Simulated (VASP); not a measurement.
# MoS2 (P6_3/mmc) in VASP: notebook, part 2 of 2

VASP 6.6.1.

**3. Single point, PBEsol (19.63 Å³/atom)**

This run uses another cell than the first one, of 19.63 Å³/atom.

INCAR

```
  PREC = Accurate
  ENCUT = 520
  EDIFF = 1E-6
  ISMEAR = 1
  SIGMA = 0.169
  LREAL = F
  LASPH = T
  NELM = 100
  ALGO = Normal
  ISIF = 2
  LWAVE = F
  LCHARG = F
  GGA = PS
  NBANDS = 35
```

KPOINTS

```
Automatic mesh
0
Gamma
  12 12 4
```

POSCAR

```
MoS2
1.0
    3.2000708278      0.0000000000      0.0000000000
   -1.6000354139      2.7713426307      0.0000000000
    0.0000000000      0.0000000000     13.2786938998
Mo S
2 4
Direct
    0.3333333333      0.6666666667      0.2500000000
    0.6666666667      0.3333333333      0.7500000000
    0.3333333333      0.6666666667      0.6259932117
    0.6666666667      0.3333333333      0.1259932117
    0.3333333333      0.6666666667      0.8740067883
    0.6666666667      0.3333333333      0.3740067883
```

Potentials or basis: VASP PAW PBE potentials, release 64 (Mo_sv, S).

Started as:

```
$ cat potpaw_PBE.64/Mo_sv/POTCAR potpaw_PBE.64/S/POTCAR > POTCAR
$ mpirun -np 1 vasp_std > vasp.out
```

OUTCAR:

```text
PREC = Accurate
   ENCUT = 520
   EDIFF = 1E-6
   ISMEAR = 1
   LREAL = F
   LASPH = T
   NELM = 100
   ISIF = 2
   GGA = PS

 ion  position               nearest neighbor table
   1  0.333  0.667  0.250-   4 2.47   6 2.47   4 2.47   6 2.47   4 2.47   6 2.47
   2  0.667  0.333  0.750-   3 2.47   5 2.47   3 2.47   5 2.47   3 2.47   5 2.47
   3  0.333  0.667  0.626-   2 2.47   2 2.47   2 2.47
   4  0.667  0.333  0.126-   1 2.47   1 2.47   1 2.47
   5  0.333  0.667  0.874-   2 2.47   2 2.47   2 2.47
   6  0.667  0.333  0.374-   1 2.47   1 2.47   1 2.47

  LATTYP: Found a hexagonal cell.
[... 1120 lines left out ...]
  -------------------------------------------------------------------------------------
  Total       -6.9453493     -6.9453493    -12.0324111      0.0000000      0.0000000      0.0000000
  in kB      -94.4929707    -94.4929707   -163.7035401      0.0000000      0.0000000      0.0000000
  external PRESSURE =    -117.5631605 kB  Pullay stress =       0.0000000 kB

 VOLUME and BASIS-vectors are now :
 -----------------------------------------------------------------------------
  energy-cutoff  :      520.00
  volume of cell :      117.76
      direct lattice vectors                 reciprocal lattice vectors
     3.200070828  0.000000000  0.000000000     0.312493083  0.180417966  0.000000000
    -1.600035414  2.771342631  0.000000000     0.000000000  0.360835932  0.000000000
     0.000000000  0.000000000 13.278693900     0.000000000  0.000000000  0.075308611

 POSITION                                       TOTAL-FORCE (eV/Angst)
 -----------------------------------------------------------------------------------
     -0.00000      1.84756      3.31967         0.000000      0.000000     -0.000000
      1.60004      0.92378      9.95902        -0.000000     -0.000000     -0.000000
     -0.00000      1.84756      8.31237        -0.000000      0.000000      1.759371
      1.60004      0.92378      1.67303         0.000000     -0.000000      1.759371
     -0.00000      1.84756     11.60567        -0.000000      0.000000     -1.759371
      1.60004      0.92378      4.96632         0.000000     -0.000000     -1.759371
 -----------------------------------------------------------------------------------
    total drift:                               -0.000000      0.000000     -0.000000

  FREE ENERGIE OF THE ION-ELECTRON SYSTEM (eV)
  ---------------------------------------------------
  free  energy   TOTEN  =       -46.4361611758 eV

  energy  without entropy=      -46.4383272944  energy(sigma->0) =      -46.43688322
```

OSZICAR:

```text
N       E                     dE             d eps       ncg     rms          rms(c)
DAV:   1     0.422052917394E+03    0.42205E+03   -0.29107E+04  4446   0.139E+03
DAV:   2    -0.266036263224E+02   -0.44866E+03   -0.43386E+03  4823   0.355E+02
DAV:   3    -0.491891100414E+02   -0.22585E+02   -0.22108E+02  4848   0.714E+01
DAV:   4    -0.496904559753E+02   -0.50135E+00   -0.49951E+00  4748   0.106E+01
DAV:   5    -0.497005564407E+02   -0.10100E-01   -0.10098E-01  4737   0.154E+00    0.297E+01
DAV:   6    -0.476473565565E+02    0.20532E+01   -0.14182E+01  4369   0.237E+01    0.117E+01
DAV:   7    -0.469593202549E+02    0.68804E+00   -0.86171E+00  4336   0.167E+01    0.725E+00
DAV:   8    -0.464411688768E+02    0.51815E+00   -0.11213E+00  4362   0.683E+00    0.281E+00
DAV:   9    -0.464488629284E+02   -0.76941E-02   -0.15539E-01  4623   0.196E+00    0.131E+00
DAV:  10    -0.464362928963E+02    0.12570E-01   -0.44551E-02  4390   0.142E+00    0.403E-01
DAV:  11    -0.464363597134E+02   -0.66817E-04   -0.27949E-03  4361   0.275E-01    0.234E-01
DAV:  12    -0.464361757253E+02    0.18399E-03   -0.38712E-04  4527   0.107E-01    0.111E-01
DAV:  13    -0.464361559242E+02    0.19801E-04   -0.22465E-04  4481   0.825E-02    0.116E-02
DAV:  14    -0.464361598577E+02   -0.39335E-05   -0.96263E-06  3939   0.170E-02    0.134E-02
DAV:  15    -0.464361610183E+02   -0.11606E-05   -0.25736E-06  4143   0.866E-03    0.309E-03
DAV:  16    -0.464361611758E+02   -0.15751E-06   -0.14537E-07  2442   0.234E-03
   1 F= -.46436161E+02 E0= -.46436883E+02  d E =0.216612E-02
```

stdout:

```text
POSCAR found type information on POSCAR MoS
 POSCAR found :  2 types and       6 ions
 scaLAPACK will be used
 -----------------------------------------------------------------------------
|                                                                             |
|                                                                             |
|     You enforced a specific xc type in the INCAR file but a different       |
|     I HOPE YOU KNOW WHAT YOU ARE DOING!                                     |
|                                                                             |
 -----------------------------------------------------------------------------

 LDA part: xc-table for (Slater+PW92), standard interpolation
 POSCAR, INCAR and KPOINTS ok, starting setup
 FFT: planning ... GRIDC
 FFT: planning ... GRID_SOFT
 FFT: planning ... GRID
 WAVECAR not read
 entering main loop
```

Wall time 7.7 min (1 thread of Intel Xeon 8259CL, shared host); peak memory 0.35 GiB.

Results:

* Free energy: -46.4362 eV
* Pressure: -11.8 GPa
* Largest force: 1.759 eV/Å
* Band gap on the k mesh: 1.14 eV (least direct gap 1.70 eV)

Forces on the atoms (eV/Å):
```
Mo   0.000  0.000  0.000
Mo   0.000  0.000  0.000
S    0.000  0.000  1.759
S    0.000  0.000  1.759
S    0.000  0.000 -1.759
S    0.000  0.000 -1.759
```

Stress tensor (GPa, compression positive):
```
 -9.45   0.00   0.00
  0.00  -9.45   0.00
  0.00   0.00 -16.37
```

Caveat: the stress differs along the axes, from -16 to -9 GPa; the PAW data sets were made with another functional, which shifts forces and pressure a little; this functional lacks dispersion, which binds layers or chains, so the pressure and a relaxed spacing across them are unreliable. As with any semilocal functional, this PBEsol gap is likely too small.

**4. Single point, PBEsol (18.34 Å³/atom)**

This run uses another cell than the first one, of 18.34 Å³/atom.

INCAR

```
ALGO     = Normal         # electronic algorithm
EDIFF    = 1E-7           # SCF threshold, eV
ENCUT    = 520            # plane-wave cutoff, eV
GGA      = PS             # functional
ISIF     = 2              # what is computed and relaxed
ISMEAR   = 1              # smearing method
LASPH    = True           # aspherical terms in the spheres
LCHARG   = True           # write CHGCAR
LELF     = True           # ELF
LREAL    = False          # projectors in reciprocal space
LVHAR    = True         
LWAVE    = False          # write WAVECAR
NBANDS   = 35             # bands
NELM     = 80             # most SCF steps
PREC     = Accurate       # precision mode
SIGMA    = 0.105          # smearing width, eV
```

KPOINTS

```
k-points
0
Gamma
  12 12 4
```

POSCAR, as its differences from that of step 3:

```diff
@@ -2,5 +2,5 @@
 1.0
-    3.2000708278      0.0000000000      0.0000000000
-   -1.6000354139      2.7713426307      0.0000000000
-    0.0000000000      0.0000000000     13.2786938998
+    3.2051969612      0.0000000000      0.0000000000
+   -1.6025984806      2.7757819926      0.0000000000
+    0.0000000000      0.0000000000     12.3662909159
 Mo S
```

Started as:

```
$ cat potpaw_PBE.64/Mo_sv/POTCAR potpaw_PBE.64/S/POTCAR > POTCAR
$ mpirun -np 1 vasp_std > vasp.out
```

It took 1.8 min on 1 thread of Intel Xeon 8481C, shared host; peak memory 0.33 GiB.

Results (log left out):

| Item | Value |
| --- | --- |
| Free energy | -46.8324 eV |
| Pressure | -3.1 GPa |
| Largest force | 0.073 eV/Å |
| Band gap on the k mesh | 0.73 eV (least direct gap 1.51 eV) |

Forces on the atoms (eV/Å):
```
Mo   0.000  0.000  0.000
Mo   0.000  0.000  0.000
S    0.000  0.000 -0.073
S    0.000  0.000 -0.073
S    0.000  0.000  0.073
S    0.000  0.000  0.073
```

Stress tensor (GPa, compression positive):
```
-5.02  0.00  0.00
 0.00 -5.02  0.00
 0.00  0.00  0.80
```

Levels at points of the mesh, in eV from the valence-band top:
```tsv
k point	band 24	band 25	band 26	band 27	band 28	band 29
(0.00, 0.00, 0.00)	-1.22	-1.06	0.00	1.92	1.92	1.94
(0.50, 0.00, 0.00)	-1.80	-1.51	-1.37	1.35	1.39	1.80
(0.00, 0.00, 0.50)	-2.42	-0.26	-0.26	1.93	1.93	1.93
(0.50, 0.00, 0.50)	-1.88	-1.43	-1.43	1.37	1.37	1.91
```

Caveat: the stress differs along the axes, from -5 to 1 GPa; the PAW data sets were made with another functional, which shifts forces and pressure a little; this functional lacks dispersion, which binds layers or chains, so the pressure and a relaxed spacing across them are unreliable.

**5. The runs side by side**

```tsv
cell	smearing	gap on the mesh (eV)	pressure (GPa)	largest force (eV/Å)
a = 3.138, b = 3.138, c = 13.505 Å, angles 90.0, 90.0, 120.0°, 6 atoms	methfessel-paxton 0.164 eV	1.14	-9.6	1.88
a = 3.200, b = 3.200, c = 13.279 Å, angles 90.0, 90.0, 120.0°, 6 atoms	methfessel-paxton 0.169 eV	1.14	-11.8	1.76
a = 3.205, b = 3.205, c = 12.366 Å, angles 90.0, 90.0, 120.0°, 6 atoms	methfessel-paxton 0.105 eV	0.73	-3.1	0.07
```

Alike in all rows: task single point; level PBEsol; potentials or basis VASP PAW PBE potentials, release 64 (Mo_sv, S); no spin polarisation; k mesh 12 × 12 × 4; cutoff (eV) 520.

Caveats: the PAW data sets were made with another functional, which shifts forces and pressure a little; this functional lacks dispersion, which binds layers or chains, so the pressure and a relaxed spacing across them are unreliable; the stress differs along the axes, from -18 to -5 GPa (at least some runs); the stress differs along the axes, from -16 to -9 GPa (at least some runs); the stress differs along the axes, from -5 to 1 GPa (at least some runs).

Absolute energies hang on the potentials; compare differences alone.
